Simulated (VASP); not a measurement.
# MoS2 (v_r1.a) in VASP: single point with PBEsol+D4

Aim: the single point of MoS2 (v_r1.a) with PBEsol+D4.

All numbers are computed with VASP 6.6.1; they aren't measurements. Logs are shortened: lines on timing, memory, paths and dates and some standing lists are left out, and cuts for length are marked.

## 1. The cell of the first run

The cell holds a slab with vacuum, 3 atoms: a = 3.128 Å, b = 3.128 Å, c = 24.460 Å, α = 90.00°, β = 90.00°, γ = 120.00°.

## 2. Single point, PBEsol+D4

Contents of INCAR:

```
SYSTEM = MoS2
  ALGO = Normal
  DIPOL = 0.5 0.5 0.378
  EDIFF = 1E-6
  ENCUT = 400
  GGA = PS
  GGA_COMPAT = .False.
  IDIPOL = 3
  ISIF = 2
  ISMEAR = 0
  IVDW = 13
  LASPH = .True.
  LCHARG = .True.
  LDIPOL = .True.
  LELF = .True.
  LREAL = .False.
  LVACPOTAV = .True.
  LVHAR = .True.
  LWAVE = .False.
  NBANDS = 20
  NELM = 120
  NELMDL = -8
  PREC = Accurate
  SIGMA = 0.04
```

Contents of KPOINTS:

```
k-points
0
Gamma
  12 12 1
  0 0 0
```

Contents of POSCAR:

```
MoS2
1.0
    3.1279532773      0.0000000000      0.0000000000
   -1.5639766387      2.7088869999      0.0000000000
    0.0000000000      0.0000000000     24.4600000000
S Mo
2 1
Direct
    0.6666666667      0.3333333333      0.3144365412
    0.6666666667      0.3333333333      0.4419304303
    0.3333333333      0.6666666667      0.3782334352
```

Potentials or basis: VASP PAW PBE potentials, release 64 (S, Mo_sv).

Started as:

```sh
$ cat potpaw_PBE.64/S/POTCAR potpaw_PBE.64/Mo_sv/POTCAR > POTCAR
$ mpirun -np 1 vasp_std > vasp.out
```

OUTCAR:

```text
SYSTEM = MoS2
   EDIFF = 1E-6
   ENCUT = 400
   GGA = PS
   ISIF = 2
   ISMEAR = 0
   IVDW = 13
   LASPH = .True.
   LREAL = .False.
   NELM = 120
   NELMDL = -8
   PREC = Accurate

 ion  position               nearest neighbor table
   1  0.667  0.333  0.314-   3 2.39   3 2.39   3 2.39
   2  0.667  0.333  0.442-   3 2.39   3 2.39   3 2.39
   3  0.333  0.667  0.378-   2 2.39   2 2.39   2 2.39   1 2.39   1 2.39   1 2.39

  LATTYP: Found a hexagonal cell.
 ALAT       =     3.1279532773
 C/A-ratio  =     7.8198098985

  Lattice vectors:

 A1 = (   3.1279532773,   0.0000000000,   0.0000000000)
 A2 = (  -1.5639766387,   2.7088869999,   0.0000000000)
 A3 = (   0.0000000000,   0.0000000000,  24.4600000000)

Analysis of symmetry for initial positions (statically):
=====================================================================
 Subroutine PRICEL returns:
 Original cell was already a primitive cell.

 Routine SETGRP: Setting up the symmetry group for a
 hexagonal supercell.

 Subroutine GETGRP returns: Found  6 space group operations
 (whereof  6 operations were pure point group operations)
 out of a pool of 24 trial point group operations.

The static configuration has the point symmetry C_3v.

Analysis of symmetry for dynamics (positions and initial velocities):
=====================================================================
 Subroutine PRICEL returns:
 Original cell was already a primitive cell.

 Routine SETGRP: Setting up the symmetry group for a
 hexagonal supercell.

 Subroutine GETGRP returns: Found  6 space group operations
 (whereof  6 operations were pure point group operations)
 out of a pool of 24 trial point group operations.

The dynamic configuration has the point symmetry C_3v.

 Subroutine INISYM returns: Found  6 space group operations
 (whereof  6 operations are pure point group operations),
 and found     1 'primitive' translations

----------------------------------------------------------------------------------------

                                     Primitive cell

  volume of cell :     207.2562

  direct lattice vectors                    reciprocal lattice vectors
     3.127953277  0.000000000  0.000000000     0.319697870  0.184577651  0.000000000
    -1.563976639  2.708887000  0.000000000     0.000000000  0.369155303  0.000000000
     0.000000000  0.000000000 24.460000000     0.000000000  0.000000000  0.040883074

  length of vectors
     3.127953277  3.127953277 24.460000000     0.369155303  0.369155303  0.040883074

  position of ions in fractional coordinates (direct lattice)
     0.666666667  0.333333333  0.314436541
     0.666666667  0.333333333  0.441930430
     0.333333333  0.666666667  0.378233435

  ion indices of the primitive-cell ions
   primitive index   ion index
                 1           1
                 2           2
                 3           3

----------------------------------------------------------------------------------------

 KPOINTS: k-points

Automatic generation of k-mesh.
 Grid dimensions read from file:
 generate k-points for:   12   12    1

 Generating k-lattice:

  Cartesian coordinates                     Fractional coordinates (reciprocal lattice)
     0.026641489  0.015381471  0.000000000     0.083333333  0.000000000  0.000000000
     0.000000000  0.030762942  0.000000000     0.000000000  0.083333333  0.000000000
     0.000000000  0.000000000  0.040883074     0.000000000  0.000000000  1.000000000

  Length of vectors
     0.030762942  0.030762942  0.040883074

  Shift w.r.t. Gamma in fractional coordinates (k-lattice)
     0.000000000  0.000000000  0.000000000

 Subroutine IBZKPT returns following result:
 ===========================================

 Found     19 irreducible k-points:

 Following reciprocal coordinates:
            Coordinates               Weight
  0.000000  0.000000  0.000000      1.000000
  0.083333  0.000000  0.000000      6.000000
  0.166667 -0.000000  0.000000      6.000000
  0.250000 -0.000000  0.000000      6.000000
  0.333333  0.000000  0.000000      6.000000
  0.416667 -0.000000  0.000000      6.000000
[... 11 lines left out ...]
  0.333333  0.250000  0.000000     12.000000
  0.333333  0.333333  0.000000      2.000000
   k-points           NKPTS =     19   k-points in BZ     NKDIM =     19   number of bands    NBANDS=     20
   number of dos      NEDOS =    301   number of ions     NIONS =      3
   total plane-waves  NPLWV =  64000
   dimension x,y,z NGX =    20 NGY =   20 NGZ =  160
   dimension x,y,z NGXF=    40 NGYF=   40 NGZF=  320
   ions per type =               2   1
   NGX,Y,Z   is equivalent  to a cutoff of  10.63, 10.63, 10.87 a.u.
   NGXF,Y,Z  is equivalent  to a cutoff of  21.26, 21.26, 21.75 a.u.
 SYSTEM =  MoS2
   PREC   = accura    normal or accurate (medium, high low for compatibility)
   ISTART =      0    job   : 0-new  1-cont  2-samecut
   ICHARG =      2    charge: 1-file 2-atom 10-const
   ISPIN  =      1    spin polarized calculation?
   LNONCOLLINEAR =      F non collinear calculations
   LSORBIT =      F    spin-orbit coupling
   LASPH  =      T    aspherical Exc in radial PAW
   ENCUT  =  400.0 eV  29.40 Ry    5.42 a.u.   5.10  5.10 39.89*2*pi/ulx,y,z
   NELM   =    120;   NELMIN=  2; NELMDL= -8     # of ELM steps
   EDIFF  = 0.1E-05   stopping-criterion for ELM
   LREAL  =      F    real-space projection
   EDIFFG = 0.1E-04   stopping-criterion for IOM
   NSW    =      0    number of steps for IOM
   IBRION =     -1    ionic relax: 0-MD 1-quasi-New 2-CG
   NFREE  =      0    steps in history (QN), initial steepest desc. (CG)
   ISIF   =      2    stress and relaxation
   ISYM   =      2    0-nonsym 1-usesym 2-fastsym
   POTIM  = 0.5000    time-step for ionic-motion
   TEBEG  =    0.0;   TEEND  =   0.0 temperature during run
   PSTRESS=    0.0 pullay stress
   NELECT =      26.0000    total number of electrons
   NUPDOWN=      -1.0000    fix difference up-down
   EMIN   =  10.00;   EMAX   =-10.00  energy-range for DOS
   EFERMI =   0.00;   METHOD = LEGACY
   ISMEAR =     0;   SIGMA  =   0.04  broadening in eV -4-tet -1-fermi 0-gaus
   EFERMI_NEDOS =   21; number of points for ismear=-14 and -15
   IALGO  =     38    algorithm
   IMIX   =      4    mixing-type and parameters
     AMIX     =   0.40;   BMIX     =  1.00
     AMIX_MAG =   1.60;   BMIX_MAG =  1.00
  volume/ion in A,a.u.               =      69.09       466.21
  Fermi-wavevector in a.u.,A,eV,Ry     =   0.819527  1.548682  9.138012  0.671625
  Thomas-Fermi vector in A             =   1.930348
   LORBIT       =      0    0 simple, 1 ext, 2 COOP (PROOUT), +10 PAW based schemes
   GGA     = PS    functional components
   LHFCALC =     F    Hartree Fock is set to
   AEXX    =    0.0000 exact exchange contribution
   IVDW    =    13    specifies the selected vdW correction
   LEPSILON=     F    determine dielectric tensor
   LRPA    =     F    only Hartree local field effects (RPA)
 non-spin polarized calculation
 Gauss-broadening in eV      SIGMA  =   0.04
  energy-cutoff  :      400.00
  volume of cell :      207.26
 maximum number of plane-waves:      3795
   NGX = 11   NGY = 11   NGZ = 79

 dipolmoment           0.000000      0.000000     -0.000157 electrons x Angstroem

 number of electron      26.0000002 magnetization

 dipolmoment           0.000000      0.000000      0.000096 electrons x Angstroem

 Free energy of the ion-electron system (eV)
  ---------------------------------------------------
  ext. energy  EPLUGINS =         0.00000000
  ---------------------------------------------------
  free energy    TOTEN  =       -23.42101826 eV

  energy without entropy =      -23.42101826  energy(sigma->0) =      -23.42101826

 E-fermi :  -2.3205     XC(G=0):  -3.1938

 val. band max:       -2.6539922911   @ k =   0.3333   0.3333   0.0000
 cond. band min:      -0.7993764871   @ k =   0.3333   0.3333   0.0000
 fundamental gap:      1.8546158040
 Fermi energy:        -2.3204948766

 k-point     1 :       0.0000    0.0000    0.0000
  band No.  band energies     occupation
      1     -63.3363      2.00000
      2     -37.5620      2.00000
      3     -37.2812      2.00000
      4     -37.2812      2.00000
      5     -16.9247      2.00000
      6     -15.5576      2.00000
[... 12 lines left out ...]
     19       2.9869      0.00000
     20       3.4466      0.00000

 k-point     2 :       0.0833    0.0000    0.0000
  band No.  band energies     occupation
      1     -63.3331      2.00000
      2     -37.5559      2.00000
      3     -37.3122      2.00000
      4     -37.2882      2.00000
      5     -16.8129      2.00000
      6     -15.5118      2.00000
[... 12 lines left out ...]
     19       3.1278      0.00000
     20       3.6130      0.00000

 k-point     3 :       0.1667   -0.0000    0.0000
  band No.  band energies     occupation
      1     -63.3243      2.00000
      2     -37.5391      2.00000
      3     -37.3968      2.00000
      4     -37.3074      2.00000
      5     -16.4945      2.00000
      6     -15.3815      2.00000
[... 12 lines left out ...]
     19       3.5398      0.00000
     20       4.0415      0.00000

 k-point     4 :       0.2500   -0.0000    0.0000
  band No.  band energies     occupation
      1     -63.3123      2.00000
      2     -37.5160      2.00000
      3     -37.5108      2.00000
      4     -37.3335      2.00000
      5     -16.0212      2.00000
      6     -15.1894      2.00000
[... 314 lines left out ...]
 k-point    18 :       0.3333    0.2500    0.0000
  band No.  band energies     occupation
      1     -63.2838      2.00000
      2     -37.6552      2.00000
      3     -37.5169      2.00000
      4     -37.4609      2.00000
      5     -14.6358      2.00000
      6     -14.5999      2.00000
[... 12 lines left out ...]
     19       5.6622      0.00000
     20       6.7375      0.00000

 k-point    19 :       0.3333    0.3333    0.0000
  band No.  band energies     occupation
      1     -63.2822      2.00000
      2     -37.6213      2.00000
      3     -37.5698      2.00000
      4     -37.4578      2.00000
      5     -14.5539      2.00000
      6     -14.5454      2.00000
[... 12 lines left out ...]
     19       4.9810      0.00000
     20       7.0293      0.00000

------------------------ aborting loop because EDIFF is reached ----------------------------------------

  DFT-D4 for vdW energy calculation

  Edisp (eV):   -0.51379

  FORCE on cell =-STRESS in cart. coord.  units (eV):
  Direction    XX          YY          ZZ          XY          YZ          ZX
  --------------------------------------------------------------------------------------
  -------------------------------------------------------------------------------------
  Total      -0.14918    -0.14918    -0.03850     0.00000     0.00000    -0.00000
  in kB      -1.15320    -1.15320    -0.29761     0.00000     0.00000    -0.00000
  external pressure =       -0.87 kB  Pullay stress =        0.00 kB

 VOLUME and BASIS-vectors are now :
 -----------------------------------------------------------------------------
  energy-cutoff  :      400.00
  volume of cell :      207.26
      direct lattice vectors                 reciprocal lattice vectors
     3.127953277  0.000000000  0.000000000     0.319697870  0.184577651  0.000000000
    -1.563976639  2.708887000  0.000000000     0.000000000  0.369155303  0.000000000
     0.000000000  0.000000000 24.460000000     0.000000000  0.000000000  0.040883074

 POSITION                                       TOTAL-FORCE (eV/Angst)
 -----------------------------------------------------------------------------------
      1.56398      0.90296      7.69112         0.000000      0.000000     -0.001698
      1.56398      0.90296     10.80962         0.000000     -0.000000      0.040881
     -0.00000      1.80592      9.25159        -0.000000      0.000000     -0.039183
 -----------------------------------------------------------------------------------
    total drift:                                0.000001     -0.000000      0.000004

  FREE ENERGIE OF THE ION-ELECTRON SYSTEM (eV)
  ---------------------------------------------------
  free  energy   TOTEN  =       -23.9348046717 eV

  energy  without entropy=      -23.9348046717  energy(sigma->0) =      -23.93480467

 vacuum level on the upper side and lower side of the slab         3.274         3.272
```

Run time: 74 s. Hardware: 1 thread of Intel Xeon Platinum 8488C (Sapphire Rapids), shared host; peak memory 0.25 GiB.

What came out:

| Item | Value |
| --- | --- |
| Free energy | -23.9348 eV |
| Largest force | 0.041 eV/Å |
| Band gap on the k mesh | 1.85 eV, direct |
| Dispersion energy per atom | -0.171 eV |

Forces on the atoms (eV/Å):
```
S    0.000  0.000 -0.002
S    0.000  0.000  0.041
Mo   0.000  0.000 -0.039
```

Caveat: the PAW data sets were made with another functional, which shifts forces and pressure a little.
